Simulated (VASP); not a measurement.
Input of a VASP 6.6.1 run:

The input POSCAR:

```
PbS
1.0
    3.6351320118      0.0000000000      0.0000000000
    0.0000000000      3.6351320118      0.0000000000
    0.0000000000      0.0000000000      3.6351320118
Pb S
1 1
Direct
    0.0000000000      0.0000000000      0.0000000000
    0.5000000000      0.5000000000      0.5000000000
```

The input INCAR.step1:

```
PREC = Accurate ; ENCUT = 550
ISMEAR = -1 ; SIGMA = 0.02
LREAL = F ; LASPH = T
NELM = 120 ; NBANDS = 17
GGA = PE ; ALGO = Normal
EDIFF = 1E-5 ; LWAVE = T
LCHARG = F ; GGA_COMPAT = F
```

INCAR.step2

```
PREC = Accurate ; ENCUT = 550
EDIFF = 1E-6 ; ISMEAR = -1
SIGMA = 0.02 ; LREAL = F
LASPH = T ; NELM = 120
ALGO = Normal ; ISIF = 2
LWAVE = F ; LCHARG = T
METAGGA = R2SCAN ; LMIXTAU = T
LELF = T ; LVHAR = T
NBANDS = 17 ; ISTART = 1
GGA_COMPAT = F
```

File KPOINTS:

```
regular mesh
0
Gamma
  6 6 6
```

Potentials or basis: VASP PAW PBE potentials, release 64 (Pb_d, S).

Launch:

```sh
$ cat potpaw_PBE.64/Pb_d/POTCAR potpaw_PBE.64/S/POTCAR > POTCAR
$ cp INCAR.step1 INCAR
$ mpirun -np 1 vasp_std > vasp.out
$ cp INCAR.step2 INCAR
$ mpirun -np 1 vasp_std > vasp.out
```

Task: Estimate the band gap on the k mesh.

Result: Zero (bands 10 and 11 overlap by 0.31 eV).

Task: Predict the pressure.

Result: 0.0 GPa.

Caveat: the structure was generated, so it needn't be the stable form of PbS; semilocal functionals underestimate gaps, and a narrow one can read as zero; the PAW data sets were made with another functional, which shifts forces and pressure a little; spin-orbit coupling is left out, which moves the levels of the heavy elements.

Timing: the r2SCAN single point behind this (2 atoms in its input) took 40 s on one MPI rank of AMD EPYC 7R13 (Zen 3). The host was shared, so the time is rough.
